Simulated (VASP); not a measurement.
# B6N (Im-3m) in VASP: notebook

The runs below take B6N through relaxation of cell and atoms, with PBE.

All numbers are computed with VASP 6.6.1; they aren't measurements. Logs are shortened: lines on timing, memory, paths and dates and some standing lists are left out, and cuts for length are marked.

## Step 1: The cell of the first run

It takes space group Im-3m (No. 229, cubic). Conventional cell: a = 5.324 Å, b = 5.324 Å, c = 5.324 Å, α = 90.00°, β = 90.00°, γ = 90.00°. Within 2.1 Å of B (site symmetry 4mm) lie 1 N at 1.55 Å. Within 2.1 Å of N (site symmetry m-3m) lie 6 B at 1.55 Å.

The cell was generated, and may not be a known phase.

## Step 2: Relaxation of cell and atoms, PBE

Contents of INCAR:

```
ALGO = Normal
EDIFF = 1E-7
EDIFFG = -0.08
ENCUT = 600
GGA = PE
GGA_COMPAT = F
IBRION = 2
ISIF = 3
ISMEAR = 0
LASPH = T
LCHARG = F
LREAL = F
LWAVE = F
NELM = 120
NELMIN = 4
NSW = 36
PREC = Accurate
SIGMA = 0.2
```

Contents of KPOINTS:

```
k-points
0
Gamma
  4 4 4
```

Contents of POSCAR:

```
B6N
1.0
   -2.6621011500      2.6621011500      2.6621011500
    2.6621011500     -2.6621011500      2.6621011500
    2.6621011500      2.6621011500     -2.6621011500
B N
6 1
Direct
    0.0000000000      0.2913928600      0.2913928600
    0.0000000000      0.7086071400      0.7086071400
    0.2913928600      0.0000000000      0.2913928600
    0.7086071400      0.0000000000      0.7086071400
    0.2913928600      0.2913928600      0.0000000000
    0.7086071400      0.7086071400      0.0000000000
    0.0000000000      0.0000000000      0.0000000000
```

Potentials or basis: VASP PAW PBE potentials, release 64 (B, N).

Command:

```sh
cat potpaw_PBE.64/B/POTCAR potpaw_PBE.64/N/POTCAR > POTCAR
mpirun -np 1 vasp_std > vasp.out
```

OUTCAR:

```text
EDIFF = 1E-7
   EDIFFG = -0.08
   ENCUT = 600
   GGA = PE
   IBRION = 2
   ISIF = 3
   ISMEAR = 0
   LASPH = T
   LREAL = F
   NELM = 120
   NELMIN = 4
   NSW = 36
   PREC = Accurate

 ion  position               nearest neighbor table
   1  0.000  0.291  0.291-   7 1.55
   2  0.000  0.709  0.709-   7 1.55
   3  0.291  0.000  0.291-   7 1.55
   4  0.709  0.000  0.709-   7 1.55
   5  0.291  0.291  0.000-   7 1.55
   6  0.709  0.709  0.000-   7 1.55
   7  0.000  0.000  0.000-   1 1.55   2 1.55   3 1.55   4 1.55   5 1.55   6 1.55

  LATTYP: Found a body centered cubic cell.
 ALAT       =     5.3242023000

  Lattice vectors:

 A1 = (  -2.6621011500,   2.6621011500,   2.6621011500)
 A2 = (   2.6621011500,  -2.6621011500,   2.6621011500)
 A3 = (   2.6621011500,   2.6621011500,  -2.6621011500)

Analysis of symmetry for initial positions (statically):
=====================================================================
 Subroutine PRICEL returns:
 Original cell was already a primitive cell.

 Routine SETGRP: Setting up the symmetry group for a
 body centered cubic supercell.

 Subroutine GETGRP returns: Found 48 space group operations
 (whereof 48 operations were pure point group operations)
 out of a pool of 48 trial point group operations.

The static configuration has the point symmetry O_h .

Analysis of symmetry for dynamics (positions and initial velocities):
=====================================================================
 Subroutine PRICEL returns:
 Original cell was already a primitive cell.

 Routine SETGRP: Setting up the symmetry group for a
 body centered cubic supercell.

 Subroutine GETGRP returns: Found 48 space group operations
 (whereof 48 operations were pure point group operations)
 out of a pool of 48 trial point group operations.

The dynamic configuration has the point symmetry O_h .

 Subroutine INISYM returns: Found 48 space group operations
 (whereof 48 operations are pure point group operations),
 and found     1 'primitive' translations

----------------------------------------------------------------------------------------

                                     Primitive cell

  volume of cell :      75.4629

  direct lattice vectors                    reciprocal lattice vectors
    -2.662101150  2.662101150  2.662101150     0.000000000  0.187821563  0.187821563
     2.662101150 -2.662101150  2.662101150     0.187821563  0.000000000  0.187821563
     2.662101150  2.662101150 -2.662101150     0.187821563  0.187821563  0.000000000

  length of vectors
     4.610894447  4.610894447  4.610894447     0.265619802  0.265619802  0.265619802

  position of ions in fractional coordinates (direct lattice)
     0.000000000  0.291392860  0.291392860
     0.000000000  0.708607140  0.708607140
     0.291392860  0.000000000  0.291392860
     0.708607140  0.000000000  0.708607140
     0.291392860  0.291392860  0.000000000
     0.708607140  0.708607140  0.000000000
     0.000000000  0.000000000  0.000000000

  ion indices of the primitive-cell ions
   primitive index   ion index
                 1           1
                 2           2
                 3           3
                 4           4
                 5           5
                 6           6
                 7           7

----------------------------------------------------------------------------------------

 KPOINTS: k-points

Automatic generation of k-mesh.
 Grid dimensions read from file:
 generate k-points for:    4    4    4

 Generating k-lattice:

  Cartesian coordinates                     Fractional coordinates (reciprocal lattice)
     0.000000000  0.046955391  0.046955391     0.250000000  0.000000000  0.000000000
     0.046955391  0.000000000  0.046955391     0.000000000  0.250000000  0.000000000
     0.046955391  0.046955391  0.000000000     0.000000000  0.000000000  0.250000000

  Length of vectors
     0.066404951  0.066404951  0.066404951

  Shift w.r.t. Gamma in fractional coordinates (k-lattice)
     0.000000000  0.000000000  0.000000000

 Subroutine IBZKPT returns following result:
 ===========================================

 Found      8 irreducible k-points:

 Following reciprocal coordinates:
            Coordinates               Weight
  0.000000  0.000000  0.000000      1.000000
  0.250000  0.000000  0.000000     12.000000
  0.500000  0.000000  0.000000      6.000000
  0.250000  0.250000  0.000000     24.000000
  0.250000  0.250000  0.250000      2.000000
 -0.250000  0.250000  0.250000      6.000000
  0.500000  0.500000  0.250000     12.000000
  0.500000  0.500000  0.500000      1.000000
   k-points           NKPTS =      8   k-points in BZ     NKDIM =      8   number of bands    NBANDS=     15
   number of dos      NEDOS =    301   number of ions     NIONS =      7
   total plane-waves  NPLWV =  64000
   dimension x,y,z NGX =    40 NGY =   40 NGZ =   40
   dimension x,y,z NGXF=    80 NGYF=   80 NGZF=   80
   ions per type =               6   1
   NGX,Y,Z   is equivalent  to a cutoff of  14.42, 14.42, 14.42 a.u.
   NGXF,Y,Z  is equivalent  to a cutoff of  28.84, 28.84, 28.84 a.u.
 SYSTEM =  unknown system
   PREC   = accura    normal or accurate (medium, high low for compatibility)
   ISTART =      0    job   : 0-new  1-cont  2-samecut
   ICHARG =      2    charge: 1-file 2-atom 10-const
   ISPIN  =      1    spin polarized calculation?
   LNONCOLLINEAR =      F non collinear calculations
   LSORBIT =      F    spin-orbit coupling
   LASPH  =      T    aspherical Exc in radial PAW
   ENCUT  =  600.0 eV  44.10 Ry    6.64 a.u.   9.21  9.21  9.21*2*pi/ulx,y,z
   NELM   =    120;   NELMIN=  4; NELMDL= -5     # of ELM steps
   EDIFF  = 0.1E-06   stopping-criterion for ELM
   LREAL  =      F    real-space projection
   EDIFFG = -.8E-01   stopping-criterion for IOM
   NSW    =     36    number of steps for IOM
   IBRION =      2    ionic relax: 0-MD 1-quasi-New 2-CG
   NFREE  =      1    steps in history (QN), initial steepest desc. (CG)
   ISIF   =      3    stress and relaxation
   ISYM   =      2    0-nonsym 1-usesym 2-fastsym
   POTIM  = 0.5000    time-step for ionic-motion
   TEBEG  =    0.0;   TEEND  =   0.0 temperature during run
   PSTRESS=    0.0 pullay stress
   NELECT =      23.0000    total number of electrons
   NUPDOWN=      -1.0000    fix difference up-down
   EMIN   =  10.00;   EMAX   =-10.00  energy-range for DOS
   EFERMI =   0.00;   METHOD = LEGACY
   ISMEAR =     0;   SIGMA  =   0.20  broadening in eV -4-tet -1-fermi 0-gaus
   EFERMI_NEDOS =   21; number of points for ismear=-14 and -15
   IALGO  =     38    algorithm
   IMIX   =      4    mixing-type and parameters
     AMIX     =   0.40;   BMIX     =  1.00
     AMIX_MAG =   1.60;   BMIX_MAG =  1.00
  volume/ion in A,a.u.               =      10.78        72.75
  Fermi-wavevector in a.u.,A,eV,Ry     =   1.101724  2.081957 16.514700  1.213796
  Thomas-Fermi vector in A             =   2.238156
   LORBIT       =      0    0 simple, 1 ext, 2 COOP (PROOUT), +10 PAW based schemes
   GGA     = PE    functional components
   LHFCALC =     F    Hartree Fock is set to
   AEXX    =    0.0000 exact exchange contribution
   IVDW    =     0    specifies the selected vdW correction
   LEPSILON=     F    determine dielectric tensor
   LRPA    =     F    only Hartree local field effects (RPA)
 conjugate gradient relaxation of ions
 non-spin polarized calculation
 Gauss-broadening in eV      SIGMA  =   0.20
  energy-cutoff  :      600.00
  volume of cell :       75.46
 maximum number of plane-waves:      2550
 NGX is ok and might be reduce to    40
   NGX = 19   NGY = 19   NGZ = 19

--------------------------------------- Ionic step        1  -------------------------------------------

 number of electron      23.0000001 magnetization

 Free energy of the ion-electron system (eV)
  ---------------------------------------------------
  ext. energy  EPLUGINS =         0.00000000
  ---------------------------------------------------
  free energy    TOTEN  =       -29.71249070 eV

  energy without entropy =      -29.60559499  energy(sigma->0) =      -29.65904284

 E-fermi :   3.4605     XC(G=0): -10.2356

 val. band max:        3.4414302909   @ k =   0.2500   0.2500   0.0000
 cond. band min:       3.4860330175   @ k =   0.5000   0.0000   0.0000
 fundamental gap:      0.0446027267
 Fermi energy:         3.4604697801

 k-point     1 :       0.0000    0.0000    0.0000
  band No.  band energies     occupation
      1     -19.0861      2.00000
      2      -8.8073      2.00000
      3      -8.8073      2.00000
      4      -8.8073      2.00000
      5      -5.1049      2.00000
      6       0.1963      2.00000
      7       0.1963      2.00000
      8       0.9403      2.00000
      9       0.9403      2.00000
     10       0.9403      2.00000
     11       3.0395      1.99709
     12       3.0395      1.99709
     13       3.0395      1.99709
     14       5.3523      0.00000
     15       5.3523      0.00000
[... 240 lines left out ...]
  FREE ENERGIE OF THE ION-ELECTRON SYSTEM (eV)
  ---------------------------------------------------
  free  energy   TOTEN  =       -31.6449968315 eV

  energy  without entropy=      -31.5673504986  energy(sigma->0) =      -31.60617367

[... ionic steps 4 to 11 ...]

--------------------------------------- Ionic step       12  -------------------------------------------

 number of electron      23.0000000 magnetization

------------------------ aborting loop because EDIFF is reached ----------------------------------------

  FORCE on cell =-STRESS in cart. coord.  units (eV):
  Direction    XX          YY          ZZ          XY          YZ          ZX
  --------------------------------------------------------------------------------------
  -------------------------------------------------------------------------------------
  Total        0.7622392      0.7622392      0.7622392     -0.0000000      0.0000000     -0.0000000
  in kB       21.0305587     21.0305587     21.0305587     -0.0000000      0.0000000     -0.0000000
  external PRESSURE =      21.0305587 kB  Pullay stress =       0.0000000 kB
[... 67 lines left out ...]
  energy  without entropy=      -33.6910699340  energy(sigma->0) =      -33.71704849

--------------------------------------- Ionic step       14  -------------------------------------------

 number of electron      23.0000001 magnetization

 Free energy of the ion-electron system (eV)
  ---------------------------------------------------
  ext. energy  EPLUGINS =         0.00000000
  ---------------------------------------------------
  free energy    TOTEN  =       -33.75843164 eV

  energy without entropy =      -33.71018216  energy(sigma->0) =      -33.73430690

 E-fermi :   6.4518     XC(G=0): -11.3636

 val. band max:        6.4242322480   @ k =   0.5000   0.0000   0.0000
 cond. band min:       6.5471381280   @ k =   0.2500   0.2500   0.2500
 fundamental gap:      0.1229058800
 Fermi energy:         6.4518478675

 k-point     1 :       0.0000    0.0000    0.0000
  band No.  band energies     occupation
      1     -14.9680      2.00000
      2      -5.4309      2.00000
      3      -4.6159      2.00000
      4      -4.6159      2.00000
      5      -4.6159      2.00000
      6       0.1412      2.00000
      7       0.1412      2.00000
      8       2.7132      2.00000
      9       2.7132      2.00000
     10       2.7132      2.00000
     11       4.2285      2.00000
     12       4.2285      2.00000
     13       4.2285      2.00000
     14       8.9747      0.00000
     15       8.9747      0.00000
[... 158 lines left out ...]
  FREE ENERGIE OF THE ION-ELECTRON SYSTEM (eV)
  ---------------------------------------------------
  free  energy   TOTEN  =       -33.7584316362 eV

  energy  without entropy=      -33.7101821601  energy(sigma->0) =      -33.73430690

 reached required accuracy - stopping structural energy minimisation
```

It took 3.3 min on 1 thread of Intel Xeon 8481C, shared host; peak memory 0.24 GiB.

What came out:

* Free energy: -33.7584 eV
* Relaxed volume: 8.38 Å³/atom
* Relaxed cell: a = 4.239 Å, b = 4.239 Å, c = 4.239 Å, α = 109.47°, β = 109.47°, γ = 109.47°
* Space group after relaxing (to 0.1 Å): Im-3m (No. 229)
* Energy gained by relaxing: 578.0 meV/atom
* Ionic steps: 14
* Pressure after relaxing: 0.0 GPa
* Largest force after relaxing: 0.029 eV/Å
* Band gap on the k mesh: zero (an odd number of electrons rules out a gap without spin polarisation)

Forces in eV/Å, atoms in the order of the input:
```
B   -0.029  0.000  0.000
B    0.029  0.000  0.000
B    0.000 -0.029  0.000
B    0.000  0.029  0.000
B    0.000  0.000 -0.029
B    0.000  0.000  0.029
N    0.000  0.000  0.000
```

Step by step:
```csv
step,energy change (eV),largest force (eV/Å),pressure (GPa),volume (Å³)
1,0.0000,1.3305,-12.11,75.46
2,-1.3125,2.2791,-11.60,66.91
3,-1.9325,1.9295,62.06,45.17
4,-2.3326,2.5334,-0.02,58.87
5,-2.9694,2.7043,17.57,51.72
6,-2.8770,1.6573,34.00,48.45
7,-2.9865,2.4213,22.98,50.41
8,-3.1993,0.1439,32.81,49.32
9,-3.2303,0.6809,30.00,49.57
10,-3.5281,0.4446,23.17,51.24
11,-4.0042,0.3106,6.19,56.46
12,-4.0305,0.5283,2.10,58.07
13,-4.0305,0.5508,1.68,58.25
14,-4.0459,0.0287,-0.04,58.64
```

Final structure:
```xyz
7
Lattice="-2.4474 2.4474 2.4474 2.4474 -2.4474 2.4474 2.4474 2.4474 -2.4474" Properties=species:S:1:pos:R:3 pbc="T T T"
B     1.6722    0.0000    0.0000
B     3.2227    0.0000    0.0000
B     0.0000    1.6722    0.0000
B     0.0000    3.2227    0.0000
B     0.0000    0.0000    1.6722
B     0.0000    0.0000    3.2227
N     0.0000    0.0000    0.0000
```

Levels at points of the mesh, in eV from the Fermi level:
| k point | band 9 | band 10 | band 11 | band 12 | band 13 | band 14 |
| --- | --- | --- | --- | --- | --- | --- |
| (0.00, 0.00, 0.00) | -3.74 | -3.74 | -2.22 | -2.22 | -2.22 | 2.52 |
| (0.50, 0.00, 0.00) | -2.41 | -0.83 | -0.21 | -0.17 | -0.03 | 1.53 |
| (0.50, 0.50, 0.50) | -3.65 | -3.65 | 0.61 | 0.61 | 0.61 | 2.20 |

Caveat: the k points lie up to 0.45 Å⁻¹ apart in the final cell, too coarse for converged energies and pressures of a metal; the volume moved by over 15 % at a fixed basis, so the end points are rough; the highest band is partly filled, so the run has too few bands; an odd number of electrons without spin polarisation forces a metal; a magnetic or distorted state may lie lower.

## Step 3: Relaxation of cell and atoms, PBE

This run uses another cell than the first one, of 9.66 Å³/atom.

Contents of INCAR:

```
SYSTEM = B6N
PREC = Accurate
ENCUT = 600
EDIFF = 1E-7
ISMEAR = 0
SIGMA = 0.2
LREAL = .FALSE.
LASPH = .TRUE.
NELM = 120
ALGO = Normal
ISIF = 3
LWAVE = .FALSE.
LCHARG = .FALSE.
GGA = PE
IBRION = 2
NSW = 36
EDIFFG = -0.08
GGA_COMPAT = .FALSE.
NELMIN = 4
```

Contents of KPOINTS:

```
Automatic mesh
0
G
  5 5 5
  0 0 0
```

Contents of POSCAR:

```
B6N
1.0
   -2.5661608500      2.5661608500      2.5661608500
    2.5661608500     -2.5661608500      2.5661608500
    2.5661608500      2.5661608500     -2.5661608500
B N
6 1
Direct
    0.5000000000      0.7500000000      0.2500000000
    0.5000000000      0.2500000000      0.7500000000
    0.2500000000      0.5000000000      0.7500000000
    0.7500000000      0.5000000000      0.2500000000
    0.7500000000      0.2500000000      0.5000000000
    0.2500000000      0.7500000000      0.5000000000
    0.0000000000      0.0000000000      0.0000000000
```

Potentials or basis: VASP PAW PBE potentials, release 64 (B, N).

Command:

```sh
cat potpaw_PBE.64/B/POTCAR potpaw_PBE.64/N/POTCAR > POTCAR
mpirun -np 1 vasp_std > vasp.out
```

Wall time 54 s (1 thread of Intel Xeon 8481C, shared host); peak memory 0.2 GiB.

The run converged. Its results:

- Free energy: -36.2169 eV
- Relaxed volume: 8.66 Å³/atom
- Relaxed cell: a = 4.286 Å, b = 4.286 Å, c = 4.286 Å, α = 109.47°, β = 109.47°, γ = 109.47°
- Space group after relaxing (to 0.1 Å): Im-3m (No. 229)
- Energy gained by relaxing: 46.4 meV/atom
- Ionic steps: 3
- Pressure after relaxing: 0.0 GPa
- Band gap on the k mesh: zero (an odd number of electrons rules out a gap without spin polarisation)

Step by step:
```tsv
step	energy change (eV)	largest force (eV/Å)	pressure (GPa)	volume (Å³)
1	0.0000	0.0000	-13.73	67.59
2	-0.3196	0.0000	2.15	59.82
3	-0.3250	0.0000	0.03	60.62
```

Final structure:
```
B N
1.0
    -2.47466    2.47466    2.47466
     2.47466   -2.47466    2.47466
     2.47466    2.47466   -2.47466
B N
6 1
Direct
  0.50000 0.75000 0.25000
  0.50000 0.25000 0.75000
  0.25000 0.50000 0.75000
  0.75000 0.50000 0.25000
  0.75000 0.25000 0.50000
  0.25000 0.75000 0.50000
  0.00000 0.00000 0.00000
```

Levels at points of the mesh, in eV from the Fermi level:
```csv
k point,band 8,band 9,band 10,band 11,band 12,band 13,band 14,band 15
"(0.00, 0.00, 0.00)",-2.60,-2.60,-2.60,-2.20,-2.20,-2.20,1.06,1.06
```

Caveat: the highest band is partly filled, so the run has too few bands; an odd number of electrons without spin polarisation forces a metal; a magnetic or distorted state may lie lower.

The gap in the log of VASP goes by the Fermi energy; the results here count the filled bands.